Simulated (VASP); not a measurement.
# TlZn2Se6 (Immm) in VASP: single point with PBE0

Aim: the single point of TlZn2Se6 with PBE0.

Everything below comes from runs of VASP 6.6.1. Logs are shortened: lines on timing, memory, paths and dates and some standing lists are left out, and cuts for length are marked.

## Step 1: The cell of the first run

Symmetry: Immm, No. 71, orthorhombic system. Conventional cell: a = 3.949 Å, b = 5.429 Å, c = 21.163 Å, α = 90.00°, β = 90.00°, γ = 90.00°. Zn (site symmetry mm2) has 8 Se at 2.82 to 2.89 Å within 3.7 Å. Tl (site symmetry mmm) has 8 Se at 3.27 Å and 2 Tl at 3.95 Å within 4.3 Å. Se (site symmetry mm2) has 4 Zn at 2.82 to 2.89 Å and 12 Se at 3.51 to 3.95 Å within 4.0 Å. Se (site symmetry m) has 4 Se at 2.64 to 3.54 Å and 2 Zn at 2.86 Å and 2 Tl at 3.27 Å within 3.6 Å.

## Step 2: Single point, PBE0

Input file POSCAR:

```
TlZn2Se6
1.0
    0.0000000000      5.4286200000      0.0000000000
    3.9486650000      0.0000000000      0.0000000000
    1.9743320000      2.7143100000    -10.5817210000
Zn Tl Se
2 1 6
Direct
    0.3210600000      0.8210600000      0.3578800000
    0.6789400000      0.1789400000      0.6421200000
    0.0000000000      0.0000000000      0.0000000000
    0.2259600000      0.2259600000      0.5480800000
    0.7740400000      0.7740400000      0.4519200000
    0.6394900000      0.3959900000      0.2080200000
    0.1524900000      0.3959900000      0.2080200000
    0.3605100000      0.6040100000      0.7919800000
    0.8475100000      0.6040100000      0.7919800000
```

Input file INCAR.step1:

```
SYSTEM = TlZn2Se6
PREC     = Accurate       ! precision mode
ENCUT    = 520            ! plane-wave cutoff, eV
EDIFF    = 1E-5           ! SCF threshold, eV
ISMEAR   = 0              ! smearing method
SIGMA    = 0.0654         ! smearing width, eV
LREAL    = .FALSE.        ! projectors in reciprocal space
LASPH    = .TRUE.         ! aspherical terms in the spheres
NELM     = 80             ! most SCF steps
ALGO     = Normal         ! electronic algorithm
ISIF     = 2              ! what is computed and relaxed
LWAVE    = .TRUE.         ! write WAVECAR
LCHARG   = .FALSE.        ! write CHGCAR
GGA      = PE             ! functional
NELECT   = 72.0         
NBANDS   = 46             ! bands
KPAR     = 4
```

Input file INCAR.step2:

```
SYSTEM = TlZn2Se6
PREC     = Accurate       ! precision mode
ENCUT    = 520            ! plane-wave cutoff, eV
EDIFF    = 1E-7           ! SCF threshold, eV
ISMEAR   = 0              ! smearing method
SIGMA    = 0.0654         ! smearing width, eV
LREAL    = .FALSE.        ! projectors in reciprocal space
LASPH    = .TRUE.         ! aspherical terms in the spheres
NELM     = 80             ! most SCF steps
ALGO     = Normal         ! electronic algorithm
ISIF     = 2              ! what is computed and relaxed
LWAVE    = .FALSE.        ! write WAVECAR
LCHARG   = .FALSE.        ! write CHGCAR
GGA      = PE             ! functional
LHFCALC  = .TRUE.         ! exact exchange
AEXX     = 0.25           ! exact-exchange fraction
PRECFOCK = Fast         
ISTART   = 1            
NELECT   = 72.0         
NBANDS   = 46             ! bands
KPAR     = 4
```

Input file KPOINTS:

```
regular mesh
0
G
  3 3 3
  0 0 0
```

Potentials or basis: VASP PAW PBE potentials, release 64 (Zn, Tl_d, Se).

The run is started by

```
$ cat potpaw_PBE.64/Zn/POTCAR potpaw_PBE.64/Tl_d/POTCAR potpaw_PBE.64/Se/POTCAR > POTCAR
$ cp INCAR.step1 INCAR
$ mpirun -np 4 vasp_std > vasp.out
$ cp INCAR.step2 INCAR
$ mpirun -np 4 vasp_std > vasp.out
```

OUTCAR:

```text
SYSTEM = TlZn2Se6
   PREC = Accurate
   ENCUT = 520
   EDIFF = 1E-7
   ISMEAR = 0
   LREAL = .FALSE.
   LASPH = .TRUE.
   NELM = 80
   ISIF = 2
   GGA = PE
   LHFCALC = .TRUE.
   AEXX = 0.25
   PRECFOCK = Fast
   ISTART = 1
   NELECT = 72.0

 ion  position               nearest neighbor table
   1  0.321  0.821  0.358-   4 2.82   4 2.82   6 2.86   7 2.86   6 2.86   7 2.86   5 2.89   5 2.89

   2  0.679  0.179  0.642-   5 2.82   5 2.82   8 2.86   9 2.86   8 2.86   9 2.86   4 2.89   4 2.89

   3  0.000  0.000  0.000-   6 3.27   7 3.27   8 3.27   9 3.27   8 3.27   9 3.27   6 3.27   7 3.27

   4  0.226  0.226  0.548-   1 2.82   1 2.82   2 2.89   2 2.89
   5  0.774  0.774  0.452-   2 2.82   2 2.82   1 2.89   1 2.89
   6  0.639  0.396  0.208-   7 2.64   7 2.78   1 2.86   1 2.86   3 3.27   3 3.27
   7  0.152  0.396  0.208-   6 2.64   6 2.78   1 2.86   1 2.86   3 3.27   3 3.27
   8  0.361  0.604  0.792-   9 2.64   9 2.78   2 2.86   2 2.86   3 3.27   3 3.27
   9  0.848  0.604  0.792-   8 2.64   8 2.78   2 2.86   2 2.86   3 3.27   3 3.27

  LATTYP: Found a body centered orthorhombic cell.
 ALAT       =     3.9486650000
 B/A-ratio  =     1.3747988244
 C/A-ratio  =     5.3596448420

  Lattice vectors:

 A1 = (  -1.9743320000,   2.7143100000,  10.5817210000)
 A2 = (   1.9743330000,  -2.7143100000,  10.5817210000)
 A3 = (   1.9743320000,   2.7143100000, -10.5817210000)

Analysis of symmetry for initial positions (statically):
=====================================================================
 Subroutine PRICEL returns:
 Original cell was already a primitive cell.

 Routine SETGRP: Setting up the symmetry group for a
 body centered orthorhombic supercell.

 Subroutine GETGRP returns: Found  8 space group operations
 (whereof  8 operations were pure point group operations)
 out of a pool of  8 trial point group operations.

The static configuration has the point symmetry D_2h.

Analysis of symmetry for dynamics (positions and initial velocities):
=====================================================================
 Subroutine PRICEL returns:
 Original cell was already a primitive cell.

 Routine SETGRP: Setting up the symmetry group for a
 body centered orthorhombic supercell.

 Subroutine GETGRP returns: Found  8 space group operations
 (whereof  8 operations were pure point group operations)
 out of a pool of  8 trial point group operations.

The dynamic configuration has the point symmetry D_2h.

 Subroutine INISYM returns: Found  8 space group operations
 (whereof  8 operations are pure point group operations),
 and found     1 'primitive' translations

----------------------------------------------------------------------------------------

                                     Primitive cell

  volume of cell :     226.8277

  direct lattice vectors                    reciprocal lattice vectors
     0.000000000  5.428620000  0.000000000     0.000000000  0.184208878  0.047251293
     3.948665000  0.000000000  0.000000000     0.253250149  0.000000000  0.047251281
     1.974332000  2.714310000-10.581721000     0.000000000  0.000000000 -0.094502586

  length of vectors
     5.428620000  3.948665000 11.101274023     0.190172541  0.257620499  0.094502586

  position of ions in fractional coordinates (direct lattice)
     0.321060000  0.821060000  0.357880000
     0.678940000  0.178940000  0.642120000
     0.000000000  0.000000000  0.000000000
     0.225960000  0.225960000  0.548080000
     0.774040000  0.774040000  0.451920000
     0.639490000  0.395990000  0.208020000
     0.152490000  0.395990000  0.208020000
     0.360510000  0.604010000  0.791980000
     0.847510000  0.604010000  0.791980000

  ion indices of the primitive-cell ions
   primitive index   ion index
                 1           1
                 2           2
                 3           3
                 4           4
                 5           5
                 6           6
                 7           7
                 8           8
                 9           9

----------------------------------------------------------------------------------------

 KPOINTS: regular mesh

Automatic generation of k-mesh.
 Grid dimensions read from file:
 generate k-points for:    3    3    3

 Generating k-lattice:

  Cartesian coordinates                     Fractional coordinates (reciprocal lattice)
     0.000000000  0.061402959  0.015750431     0.333333333  0.000000000  0.000000000
     0.084416716  0.000000000  0.015750427     0.000000000  0.333333333  0.000000000
     0.000000000  0.000000000 -0.031500862     0.000000000  0.000000000  0.333333333

  Length of vectors
     0.063390847  0.085873500  0.031500862

  Shift w.r.t. Gamma in fractional coordinates (k-lattice)
     0.000000000  0.000000000  0.000000000

 Subroutine IBZKPT returns following result:
 ===========================================

 Found      8 irreducible k-points:

 Following reciprocal coordinates:
            Coordinates               Weight
  0.000000  0.000000  0.000000      1.000000
  0.333333  0.000000  0.000000      4.000000
  0.000000  0.333333 -0.000000      4.000000
  0.333333  0.333333  0.000000      8.000000
 -0.333333  0.333333 -0.000000      4.000000
  0.000000  0.000000  0.333333      2.000000
 -0.333333  0.000000  0.333333      2.000000
  0.000000 -0.333333  0.333333      2.000000
   k-points           NKPTS =      8   k-points in BZ     NKDIM =     27   number of bands    NBANDS=     46
   number of dos      NEDOS =    301   number of ions     NIONS =      9
   total plane-waves  NPLWV = 100800
   dimension x,y,z NGX =    40 NGY =   30 NGZ =   84
   dimension x,y,z NGXF=    80 NGYF=   60 NGZF=  168
   ions per type =               2   1   6
   NGX,Y,Z   is equivalent  to a cutoff of  12.25, 12.63, 12.58 a.u.
   NGXF,Y,Z  is equivalent  to a cutoff of  24.50, 25.26, 25.16 a.u.
 SYSTEM =  TlZn2Se6
   PREC   = accura    normal or accurate (medium, high low for compatibility)
   ISTART =      1    job   : 0-new  1-cont  2-samecut
   ICHARG =      0    charge: 1-file 2-atom 10-const
   ISPIN  =      1    spin polarized calculation?
   LNONCOLLINEAR =      F non collinear calculations
   LSORBIT =      F    spin-orbit coupling
   LASPH  =      T    aspherical Exc in radial PAW
   ENCUT  =  520.0 eV  38.22 Ry    6.18 a.u.  10.09  7.34 20.64*2*pi/ulx,y,z
   NELM   =     80;   NELMIN=  2; NELMDL=  0     # of ELM steps
   EDIFF  = 0.1E-06   stopping-criterion for ELM
   LREAL  =      F    real-space projection
   EDIFFG = 0.1E-05   stopping-criterion for IOM
   NSW    =      0    number of steps for IOM
   IBRION =     -1    ionic relax: 0-MD 1-quasi-New 2-CG
   NFREE  =      0    steps in history (QN), initial steepest desc. (CG)
   ISIF   =      2    stress and relaxation
   ISYM   =      3    0-nonsym 1-usesym 2-fastsym
   POTIM  = 0.5000    time-step for ionic-motion
   TEBEG  =    0.0;   TEEND  =   0.0 temperature during run
   PSTRESS=    0.0 pullay stress
   NELECT =      72.0000    total number of electrons
   NUPDOWN=      -1.0000    fix difference up-down
   EMIN   =  10.00;   EMAX   =-10.00  energy-range for DOS
   EFERMI =   0.00;   METHOD = LEGACY
   ISMEAR =     0;   SIGMA  =   0.07  broadening in eV -4-tet -1-fermi 0-gaus
   EFERMI_NEDOS =   21; number of points for ismear=-14 and -15
   IALGO  =     38    algorithm
   IMIX   =      1    mixing-type and parameters
     AMIX     =   0.40;   BMIX     =  1.00
     AMIX_MAG =   1.60;   BMIX_MAG =  1.00
  volume/ion in A,a.u.               =      25.20       170.08
  Fermi-wavevector in a.u.,A,eV,Ry     =   1.116744  2.110340 16.968061  1.247117
  Thomas-Fermi vector in A             =   2.253361
   LORBIT       =      0    0 simple, 1 ext, 2 COOP (PROOUT), +10 PAW based schemes
   GGA     = PE    functional components
   LHFCALC =     T    Hartree Fock is set to
   PRECFOCK=fast      Normal, Fast or Accurate (Low or Medium for compatibility)
   ENCUT4O =  -1.0   cutoff for four orbital integrals eV
   NKREDX  =     1    reduce k-point grid by
   NKREDY  =     1    reduce k-point grid by
   NKREDZ  =     1    reduce k-point grid by
   AEXX    =    0.2500 exact exchange contribution
   HFSCREEN=    0.0000 screening length (either q_TF or 0.3 A-1)
   HFSCREENC=   0.0000 screening length for correlation (either q_TF or 0.3 A-1)
   ENCUTFOCK=  -1.0 apply spherical cutoff to Coloumb kernel
   IVDW    =     0    specifies the selected vdW correction
   LEPSILON=     F    determine dielectric tensor
   LRPA    =     F    only Hartree local field effects (RPA)
 non-spin polarized calculation
 Gauss-broadening in eV      SIGMA  =   0.07
  energy-cutoff  :      520.00
  volume of cell :      226.83
 maximum number of plane-waves:      6132
  NGX = 24; NGY = 16; NGZ = 48

 number of electron      72.0000004 magnetization

 Free energy of the ion-electron system (eV)
  ---------------------------------------------------
  ext. energy  EPLUGINS =         0.00000000
  ---------------------------------------------------
  free energy    TOTEN  =       -35.85266292 eV

  energy without entropy =      -35.84830622  energy(sigma->0) =      -35.85048457

 E-fermi :   2.0460     XC(G=0):  -7.3739

 val. band max:        2.0148287448   @ k =  -0.3333   0.3333  -0.0000
 cond. band min:       2.3436264087   @ k =   0.0000  -0.3333   0.3333
 fundamental gap:      0.3287976639
 Fermi energy:         2.0460278946

 k-point     1 :       0.0000    0.0000    0.0000
  band No.  band energies     occupation
      1     -13.7561      2.00000
      2     -13.5331      2.00000
      3     -12.2572      2.00000
      4     -10.9756      2.00000
      5     -10.5679      2.00000
      6     -10.3516      2.00000
[... 38 lines left out ...]
     45       8.2082      0.00000
     46       8.4989      0.00000

 k-point     2 :       0.3333    0.0000    0.0000
  band No.  band energies     occupation
      1     -13.2321      2.00000
      2     -13.0508      2.00000
      3     -11.9823      2.00000
      4     -11.8054      2.00000
      5     -11.5120      2.00000
      6     -11.0758      2.00000
[... 38 lines left out ...]
     45       8.5566      0.00000
     46       9.0799      0.00000

 k-point     3 :       0.0000    0.3333   -0.0000
  band No.  band energies     occupation
      1     -13.3996      2.00000
      2     -13.3303      2.00000
      3     -11.8772      2.00000
      4     -11.1664      2.00000
      5     -10.3985      2.00000
      6     -10.2624      2.00000
[... 234 lines left out ...]
     45       8.6954      0.00000
     46       9.1568      0.00000

 k-point     8 :       0.0000   -0.3333    0.3333
  band No.  band energies     occupation
      1     -13.3761      2.00000
      2     -13.3548      2.00000
      3     -11.8775      2.00000
      4     -11.1665      2.00000
      5     -10.3994      2.00000
      6     -10.2611      2.00000
[... 38 lines left out ...]
     45       8.1641      0.00000
     46       9.2430      0.00000

------------------------ aborting loop because EDIFF is reached ----------------------------------------

  FORCE on cell =-STRESS in cart. coord.  units (eV):
  Direction    XX          YY          ZZ          XY          YZ          ZX
  --------------------------------------------------------------------------------------
  -------------------------------------------------------------------------------------
  Total      -12.9684346    -27.3589931    -10.2860166     -0.0000000      0.0000000     -0.0000005
  in kB      -91.6013972   -193.2478418    -72.6543736     -0.0000000      0.0000000     -0.0000034
  external PRESSURE =    -119.1678709 kB  Pullay stress =       0.0000000 kB

 VOLUME and BASIS-vectors are now :
 -----------------------------------------------------------------------------
  energy-cutoff  :      520.00
  volume of cell :      226.83
      direct lattice vectors                 reciprocal lattice vectors
     0.000000000  5.428620000  0.000000000     0.000000000  0.184208878  0.047251293
     3.948665000  0.000000000  0.000000000     0.253250149  0.000000000  0.047251281
     1.974332000  2.714310000-10.581721000     0.000000000  0.000000000 -0.094502586

 POSITION                                       TOTAL-FORCE (eV/Angst)
 -----------------------------------------------------------------------------------
      3.94866      2.71431     -3.78699        -0.000000      0.000000     -0.541946
      1.97433      5.42862     -6.79473         0.000000      0.000000      0.541946
      0.00000      0.00000      0.00000         0.000000      0.000000      0.000000
      1.97433      2.71431     -5.79963         0.000000      0.000000      0.864753
      3.94866      5.42862     -4.78209        -0.000000     -0.000000     -0.864753
      1.97433      4.03618     -2.20121         0.000000     -0.847631      0.170953
      1.97433      1.39244     -2.20121         0.000000      0.847631      0.170953
      3.94866      4.10675     -8.38051        -0.000000      0.847631     -0.170953
      3.94866      6.75049     -8.38051        -0.000000     -0.847631     -0.170953
 -----------------------------------------------------------------------------------
    total drift:                               -0.000000     -0.000000      0.000000

  FREE ENERGIE OF THE ION-ELECTRON SYSTEM (eV)
  ---------------------------------------------------
  free  energy   TOTEN  =       -35.8526629155 eV

  energy  without entropy=      -35.8483062198  energy(sigma->0) =      -35.85048457
```

Run time: 21 min. Hardware: 4 MPI ranks of AMD EPYC 7R13 (Zen 3), shared host; peak memory 0.39 GiB.

Results:

```yaml
Free_energy: -35.8527 eV
Largest_force: 0.865 eV/Å
```

Forces in eV/Å, atoms in the order of the input:
```
Zn   0.000  0.000 -0.542
Zn   0.000  0.000  0.542
Tl   0.000  0.000  0.000
Se   0.000  0.000  0.865
Se   0.000  0.000 -0.865
Se   0.000 -0.848  0.171
Se   0.000  0.848  0.171
Se   0.000  0.848 -0.171
Se   0.000 -0.848 -0.171
```

Caveat: the k points lie up to 0.54 Å⁻¹ apart, too coarse for converged energies and pressures of a metal; the cell carries a net charge on a neutralising background, which shifts energy and pressure; the cell is charged against a uniform background, so pressure and absolute levels hang on convention; the PAW data sets were made with another functional, which shifts forces and pressure a little; spin-orbit coupling is left out, which moves the levels of the heavy elements.
